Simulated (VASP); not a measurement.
# BP in VASP: notebook

The runs below take BP through single point, with PBE+D3(BJ).

Everything below comes from runs of VASP 6.6.1. Logs are shortened: lines on timing, memory, paths and dates and some standing lists are left out, and cuts for length are marked.

### 1 The cell of the first run

The cell holds a slab with vacuum, 4 atoms: a = 3.206 Å, b = 3.206 Å, c = 17.500 Å, α = 90.00°, β = 90.00°, γ = 120.00°.

### 2 Single point, PBE+D3(BJ) (layers slid over each other)

Contents of INCAR:

```
SYSTEM = BP
PREC = Accurate
ENCUT = 420
EDIFF = 1E-6
ISMEAR = 0
SIGMA = 0.05
LREAL = .FALSE.
LASPH = .TRUE.
NELM = 120
ALGO = Normal
ISIF = 2
LWAVE = .FALSE.
LCHARG = .TRUE.
LDIPOL = .TRUE.
IDIPOL = 3
DIPOL = 0.5 0.5 0.377
GGA = PE
IVDW = 12
LELF = .TRUE.
LVHAR = .TRUE.
LVACPOTAV = .TRUE.
NBANDS = 16
GGA_COMPAT = .FALSE.
NELMDL = -8
```

Contents of KPOINTS:

```
Automatic mesh
0
G
  9 9 1
  0 0 0
```

Contents of POSCAR:

```
BP
1.0
    3.2059829824      0.0000000000      0.0000000000
   -1.6029914912      2.7764627069      0.0000000000
    0.0000000000      0.0000000000     17.5000000000
B P
2 2
Direct
    0.3333333333      0.6666666667      0.2571428571
    0.7777777778      0.2222222222      0.4960000000
    0.6666666667      0.3333333333      0.2571428571
    0.4444444444      0.5555555556      0.4960000000
```

Potentials or basis: VASP PAW PBE potentials, release 64 (B, P).

On the command line:

```sh
$ cat potpaw_PBE.64/B/POTCAR potpaw_PBE.64/P/POTCAR > POTCAR
$ mpirun -np 1 vasp_std > vasp.out
```

OUTCAR:

```text
SYSTEM = BP
   PREC = Accurate
   ENCUT = 420
   EDIFF = 1E-6
   ISMEAR = 0
   LREAL = .FALSE.
   LASPH = .TRUE.
   NELM = 120
   ISIF = 2
   GGA = PE
   IVDW = 12
   NELMDL = -8
 IVDW          = 12

 ion  position               nearest neighbor table
   1  0.333  0.667  0.257-   3 1.85   3 1.85   3 1.85
   2  0.778  0.222  0.496-   4 1.85   4 1.85   4 1.85
   3  0.667  0.333  0.257-   1 1.85   1 1.85   1 1.85
   4  0.444  0.556  0.496-   2 1.85   2 1.85   2 1.85

  LATTYP: Found a hexagonal cell.
 ALAT       =     3.2059829824
 C/A-ratio  =     5.4585442581

  Lattice vectors:

 A1 = (   3.2059829824,   0.0000000000,   0.0000000000)
 A2 = (  -1.6029914912,   2.7764627069,   0.0000000000)
 A3 = (   0.0000000000,   0.0000000000,  17.5000000000)

Analysis of symmetry for initial positions (statically):
=====================================================================
 Subroutine PRICEL returns:
 Original cell was already a primitive cell.

 Routine SETGRP: Setting up the symmetry group for a
 hexagonal supercell.

 Subroutine GETGRP returns: Found  4 space group operations
 (whereof  2 operations were pure point group operations)
 out of a pool of 24 trial point group operations.

The static configuration has the point symmetry C_1h.
 The point group associated with its full space group is C_2h.

Analysis of symmetry for dynamics (positions and initial velocities):
=====================================================================
 Subroutine PRICEL returns:
 Original cell was already a primitive cell.

 Routine SETGRP: Setting up the symmetry group for a
 hexagonal supercell.

 Subroutine GETGRP returns: Found  4 space group operations
 (whereof  2 operations were pure point group operations)
 out of a pool of 24 trial point group operations.

The dynamic configuration has the point symmetry C_1h.
 The point group associated with its full space group is C_2h.

 Subroutine INISYM returns: Found  4 space group operations
 (whereof  2 operations are pure point group operations),
 and found     1 'primitive' translations

----------------------------------------------------------------------------------------

                                     Primitive cell

  volume of cell :     155.7726

  direct lattice vectors                    reciprocal lattice vectors
     3.205982982  0.000000000  0.000000000     0.311916815  0.180085257  0.000000000
    -1.602991491  2.776462707  0.000000000     0.000000000  0.360170514  0.000000000
     0.000000000  0.000000000 17.500000000     0.000000000  0.000000000  0.057142857

  length of vectors
     3.205982982  3.205982982 17.500000000     0.360170514  0.360170514  0.057142857

  position of ions in fractional coordinates (direct lattice)
     0.333333333  0.666666667  0.257142857
     0.777777778  0.222222222  0.496000000
     0.666666667  0.333333333  0.257142857
     0.444444444  0.555555556  0.496000000

  ion indices of the primitive-cell ions
   primitive index   ion index
                 1           1
                 2           2
                 3           3
                 4           4

----------------------------------------------------------------------------------------

 KPOINTS: Automatic mesh

Automatic generation of k-mesh.
 Grid dimensions read from file:
 generate k-points for:    9    9    1

 Generating k-lattice:

  Cartesian coordinates                     Fractional coordinates (reciprocal lattice)
     0.034657424  0.020009473  0.000000000     0.111111111 -0.000000000  0.000000000
     0.000000000  0.040018946  0.000000000     0.000000000  0.111111111  0.000000000
     0.000000000  0.000000000  0.057142857     0.000000000  0.000000000  1.000000000

  Length of vectors
     0.040018946  0.040018946  0.057142857

  Shift w.r.t. Gamma in fractional coordinates (k-lattice)
     0.000000000  0.000000000  0.000000000

 Subroutine IBZKPT returns following result:
 ===========================================

 Found     25 irreducible k-points:

 Following reciprocal coordinates:
            Coordinates               Weight
  0.000000  0.000000  0.000000      1.000000
  0.111111 -0.000000  0.000000      4.000000
 -0.111111  0.111111  0.000000      2.000000
  0.222222 -0.000000  0.000000      4.000000
 -0.222222  0.222222  0.000000      2.000000
  0.333333 -0.000000  0.000000      4.000000
[... 16 lines left out ...]
 -0.222222 -0.444444  0.000000      4.000000
  0.444444  0.333333  0.000000      4.000000
   k-points           NKPTS =     25   k-points in BZ     NKDIM =     25   number of bands    NBANDS=     16
   number of dos      NEDOS =    301   number of ions     NIONS =      4
   total plane-waves  NPLWV =  69120
   dimension x,y,z NGX =    24 NGY =   24 NGZ =  120
   dimension x,y,z NGXF=    48 NGYF=   48 NGZF=  240
   ions per type =               2   2
   NGX,Y,Z   is equivalent  to a cutoff of  12.45, 12.45, 11.40 a.u.
   NGXF,Y,Z  is equivalent  to a cutoff of  24.89, 24.89, 22.80 a.u.
 SYSTEM =  BP
   PREC   = accura    normal or accurate (medium, high low for compatibility)
   ISTART =      0    job   : 0-new  1-cont  2-samecut
   ICHARG =      2    charge: 1-file 2-atom 10-const
   ISPIN  =      1    spin polarized calculation?
   LNONCOLLINEAR =      F non collinear calculations
   LSORBIT =      F    spin-orbit coupling
   LASPH  =      T    aspherical Exc in radial PAW
   ENCUT  =  420.0 eV  30.87 Ry    5.56 a.u.   5.36  5.36 29.24*2*pi/ulx,y,z
   NELM   =    120;   NELMIN=  2; NELMDL= -8     # of ELM steps
   EDIFF  = 0.1E-05   stopping-criterion for ELM
   LREAL  =      F    real-space projection
   EDIFFG = 0.1E-04   stopping-criterion for IOM
   NSW    =      0    number of steps for IOM
   IBRION =     -1    ionic relax: 0-MD 1-quasi-New 2-CG
   NFREE  =      0    steps in history (QN), initial steepest desc. (CG)
   ISIF   =      2    stress and relaxation
   ISYM   =      2    0-nonsym 1-usesym 2-fastsym
   POTIM  = 0.5000    time-step for ionic-motion
   TEBEG  =    0.0;   TEEND  =   0.0 temperature during run
   PSTRESS=    0.0 pullay stress
   NELECT =      16.0000    total number of electrons
   NUPDOWN=      -1.0000    fix difference up-down
   EMIN   =  10.00;   EMAX   =-10.00  energy-range for DOS
   EFERMI =   0.00;   METHOD = LEGACY
   ISMEAR =     0;   SIGMA  =   0.05  broadening in eV -4-tet -1-fermi 0-gaus
   EFERMI_NEDOS =   21; number of points for ismear=-14 and -15
   IALGO  =     38    algorithm
   IMIX   =      4    mixing-type and parameters
     AMIX     =   0.40;   BMIX     =  1.00
     AMIX_MAG =   1.60;   BMIX_MAG =  1.00
  volume/ion in A,a.u.               =      38.94       262.80
  Fermi-wavevector in a.u.,A,eV,Ry     =   0.766686  1.448827  7.997615  0.587808
  Thomas-Fermi vector in A             =   1.867079
   LORBIT       =      0    0 simple, 1 ext, 2 COOP (PROOUT), +10 PAW based schemes
   GGA     = PE    functional components
   LHFCALC =     F    Hartree Fock is set to
   AEXX    =    0.0000 exact exchange contribution
   IVDW    =    12    specifies the selected vdW correction
   LEPSILON=     F    determine dielectric tensor
   LRPA    =     F    only Hartree local field effects (RPA)
 non-spin polarized calculation
 Gauss-broadening in eV      SIGMA  =   0.05
  energy-cutoff  :      420.00
  volume of cell :      155.77
 maximum number of plane-waves:      3119
 NGX is ok and might be reduce to    24
   NGX = 11   NGY = 11   NGZ = 59

 dipolmoment           0.000000      0.000000      0.000029 electrons x Angstroem

 number of electron      16.0000000 magnetization

 dipolmoment           0.000000      0.000000     -0.000001 electrons x Angstroem

 Free energy of the ion-electron system (eV)
  ---------------------------------------------------
  ext. energy  EPLUGINS =         0.00000000
  ---------------------------------------------------
  free energy    TOTEN  =       -24.33324861 eV

  energy without entropy =      -24.33324861  energy(sigma->0) =      -24.33324861

 E-fermi :  -1.1643     XC(G=0):  -4.4436

 val. band max:       -1.3870759608   @ k =   0.3333   0.3333   0.0000
 cond. band min:      -0.5650300728   @ k =   0.3333   0.3333   0.0000
 fundamental gap:      0.8220458880
 Fermi energy:        -1.1642549070

 k-point     1 :       0.0000    0.0000    0.0000
  band No.  band energies     occupation
      1     -15.1862      2.00000
      2     -15.1160      2.00000
      3      -5.9265      2.00000
      4      -5.2887      2.00000
      5      -3.0909      2.00000
      6      -3.0878      2.00000
[... 8 lines left out ...]
     15       3.7544      0.00000
     16       4.1924      0.00000

 k-point     2 :       0.1111   -0.0000    0.0000
  band No.  band energies     occupation
      1     -14.9976      2.00000
      2     -14.9282      2.00000
      3      -5.7201      2.00000
      4      -5.0873      2.00000
      5      -4.0017      2.00000
      6      -3.9799      2.00000
[... 8 lines left out ...]
     15       4.0465      0.00000
     16       5.0412      0.00000

 k-point     3 :      -0.1111    0.1111    0.0000
  band No.  band energies     occupation
      1     -14.9975      2.00000
      2     -14.9282      2.00000
      3      -5.7197      2.00000
      4      -5.0878      2.00000
      5      -4.0023      2.00000
      6      -3.9798      2.00000
[... 8 lines left out ...]
     15       4.0454      0.00000
     16       5.0521      0.00000
[... 362 lines left out ...]
 k-point    23 :      -0.2222   -0.4444    0.0000
  band No.  band energies     occupation
      1     -12.1490      2.00000
      2     -12.1044      2.00000
      3      -9.2400      2.00000
      4      -9.1990      2.00000
      5      -7.0205      2.00000
      6      -6.9817      2.00000
[... 8 lines left out ...]
     15       6.2208      0.00000
     16       6.8860      0.00000

 k-point    24 :       0.4444    0.3333    0.0000
  band No.  band energies     occupation
      1     -12.1430      2.00000
      2     -12.1103      2.00000
      3      -9.2339      2.00000
      4      -9.2057      2.00000
      5      -7.0221      2.00000
      6      -6.9797      2.00000
[... 8 lines left out ...]
     15       6.2593      0.00000
     16       7.0531      0.00000

 [... further k-points ...]

------------------------ aborting loop because EDIFF is reached ----------------------------------------

 Edisp (eV)   -0.64214

 E8    (eV) :    -0.2398

  FORCE on cell =-STRESS in cart. coord.  units (eV):
  Direction    XX          YY          ZZ          XY          YZ          ZX
  --------------------------------------------------------------------------------------
  -------------------------------------------------------------------------------------
  Total      -0.22687    -0.25681    -0.27027    -0.02593    -0.00888     0.01538
  in kB      -2.33342    -2.64143    -2.77987    -0.26674    -0.09134     0.15821
  external pressure =       -2.58 kB  Pullay stress =        0.00 kB

 VOLUME and BASIS-vectors are now :
 -----------------------------------------------------------------------------
  energy-cutoff  :      420.00
  volume of cell :      155.77
      direct lattice vectors                 reciprocal lattice vectors
     3.205982982  0.000000000  0.000000000     0.311916815  0.180085257  0.000000000
    -1.602991491  2.776462707  0.000000000     0.000000000  0.360170514  0.000000000
     0.000000000  0.000000000 17.500000000     0.000000000  0.000000000  0.057142857

 POSITION                                       TOTAL-FORCE (eV/Angst)
 -----------------------------------------------------------------------------------
     -0.00000      1.85098      4.50000        -0.007591      0.004383      0.016299
      2.13732      0.61699      8.68000         0.007591     -0.004383     -0.016299
      1.60299      0.92549      4.50000         0.003912     -0.002259      0.044081
      0.53433      1.54248      8.68000        -0.003912      0.002259     -0.044081
 -----------------------------------------------------------------------------------
    total drift:                               -0.000001      0.000000     -0.000027

  FREE ENERGIE OF THE ION-ELECTRON SYSTEM (eV)
  ---------------------------------------------------
  free  energy   TOTEN  =       -24.9753861700 eV

  energy  without entropy=      -24.9753861700  energy(sigma->0) =      -24.97538617

 vacuum level on the upper side and lower side of the slab         3.687         3.687
```

Run time: 54 s. Hardware: 1 thread of Intel Xeon 8481C, shared host; peak memory 0.26 GiB.

Results:

```
Free energy                : -24.9754 eV
Largest force              : 0.044 eV/Å
Band gap on the k mesh     : 0.82 eV
Dispersion energy per atom : -0.161 eV
```

Forces in eV/Å, atoms in the order of the input:
```
B   -0.008  0.004  0.016
B    0.008 -0.004 -0.016
P    0.004 -0.002  0.044
P   -0.004  0.002 -0.044
```

Caveat: the cell differs from its parent crystal (layers slid over each other).

### 3 Single point, PBE+D3(BJ) (layers slid over each other)

Contents of INCAR:

```
SYSTEM = BP
PREC     = Accurate       ! precision mode
ENCUT    = 420            ! plane-wave cutoff, eV
EDIFF    = 1E-6           ! SCF threshold, eV
ISMEAR   = 0              ! smearing method
SIGMA    = 0.05           ! smearing width, eV
LREAL    = .FALSE.        ! projectors in reciprocal space
LASPH    = .TRUE.         ! aspherical terms in the spheres
NELM     = 120            ! most SCF steps
ALGO     = Normal         ! electronic algorithm
ISIF     = 2              ! what is computed and relaxed
LWAVE    = .FALSE.        ! write WAVECAR
LCHARG   = .FALSE.        ! write CHGCAR
LDIPOL   = .TRUE.       
IDIPOL   = 3            
DIPOL    = 0.5 0.5 0.350
GGA      = PE             ! functional
IVDW     = 12             ! dispersion correction
NBANDS   = 16             ! bands
GGA_COMPAT= .FALSE.      
NELMDL   = -8
```

Contents of KPOINTS:

```
regular mesh
0
G
  9 9 1
  0 0 0
```

Contents of POSCAR:

```
BP
1.0
    3.2059829824      0.0000000000      0.0000000000
   -1.6029914912      2.7764627069      0.0000000000
    0.0000000000      0.0000000000     17.5000000000
B P
2 2
Direct
    0.3333333333      0.6666666667      0.2571428571
    0.8888888889      0.1111111111      0.4428571429
    0.6666666667      0.3333333333      0.2571428571
    0.5555555556      0.4444444444      0.4428571429
```

Potentials or basis: VASP PAW PBE potentials, release 64 (B, P).

On the command line:

```sh
$ cat potpaw_PBE.64/B/POTCAR potpaw_PBE.64/P/POTCAR > POTCAR
$ mpirun -np 1 vasp_std > vasp.out
```

Wall time 57 s (1 thread of Intel Xeon 8481C, shared host); peak memory 0.26 GiB.

It converged, with:

| Quantity | Value |
| --- | --- |
| Free energy | -24.9173 eV |
| Largest force | 0.191 eV/Å |
| Band gap on the k mesh | 0.65 eV (least direct gap 0.82 eV) |
| Dispersion energy per atom | -0.191 eV |

Forces on the atoms (eV/Å):
```
B   -0.043  0.025 -0.182
B    0.043 -0.025  0.182
P    0.008 -0.005 -0.191
P   -0.008  0.005  0.191
```

Levels at points of the mesh, in eV from the valence-band top:
```tsv
k point	band 5	band 6	band 7	band 8	band 9	band 10	band 11	band 12
(0.00, 0.00, 0.00)	-1.96	-1.93	-1.90	-1.87	3.67	4.30	4.31	4.44
```

Caveat: the cell differs from its parent crystal (layers slid over each other); semilocal functionals underestimate gaps, and a narrow one can read as zero.
